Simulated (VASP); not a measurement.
Wanted: the native input for a VASP 6.6.1 run.

* Task: single point
* Functional: PBEsol
* Potentials or basis: VASP PAW PBE potentials, release 64 (Sn_d, O)
* Cutoff: 520 eV
* k mesh: 10 × 10 × 4
* Occupations: gaussian, width 0.15 eV
* Spin: no spin polarisation
* Dipole correction: no
* Further INCAR settings: ALGO = Normal; EDIFF = 1e-06; NBANDS = 50

The structure of SnO lies in POSCAR:

```
SnO
1.0
    2.6904553516     -2.6904757566      0.0000000000
    2.6904553516      2.6904757566      0.0000000000
    0.0000000000      0.0000000000      9.4948200140
Sn O
4 4
Direct
    0.9991866915      0.0008133085      0.9998642567
    0.0008133085      0.9991866915      0.4998642567
    0.5008072833      0.4991927167      0.2571398372
    0.4991927167      0.5008072833      0.7571398372
    0.0007810838      0.4992216791      0.3784979530
    0.9992189162      0.5007783209      0.8784979530
    0.5007783209      0.9992189162      0.3784979530
    0.4992216791      0.0007810838      0.8784979530
```

One way to write it, as run:

INCAR

```
SYSTEM = SnO
PREC     = Accurate       ! precision mode
ENCUT    = 520            ! plane-wave cutoff, eV
EDIFF    = 1E-6           ! SCF threshold, eV
ISMEAR   = 0              ! smearing method
SIGMA    = 0.15           ! smearing width, eV
LREAL    = .False.        ! projectors in reciprocal space
LASPH    = .True.         ! aspherical terms in the spheres
NELM     = 100            ! most SCF steps
ALGO     = Normal         ! electronic algorithm
ISIF     = 2              ! what is computed and relaxed
LWAVE    = .False.        ! write WAVECAR
LCHARG   = .False.        ! write CHGCAR
GGA      = PS             ! functional
NBANDS   = 50             ! bands
```

KPOINTS

```
regular mesh
0
Gamma
  10 10 4
  0 0 0
```

Potentials or basis: VASP PAW PBE potentials, release 64 (Sn_d, O).

The run is started by

```sh
$ cat potpaw_PBE.64/Sn_d/POTCAR potpaw_PBE.64/O/POTCAR > POTCAR
$ mpirun -np 1 vasp_std > vasp.out
```

Results of the run:

```yaml
Pressure: 0.2 GPa
Largest_force: 0.089 eV/Å
Band_gap_on_the_k_mesh: zero (bands 40 and 41 overlap by 0.10 eV)
```

Caveat: semilocal functionals underestimate gaps, and a narrow one can read as zero; the PAW data sets were made with another functional, which shifts forces and pressure a little; spin-orbit coupling is left out, which moves the levels of the heavy elements.

Run time: 17 min on 1 thread of Intel(R) Xeon(R) Platinum 8259CL CPU @ 2.50GHz (Skylake/Cascade Lake), on a shared host, peak memory 0.54 GiB.
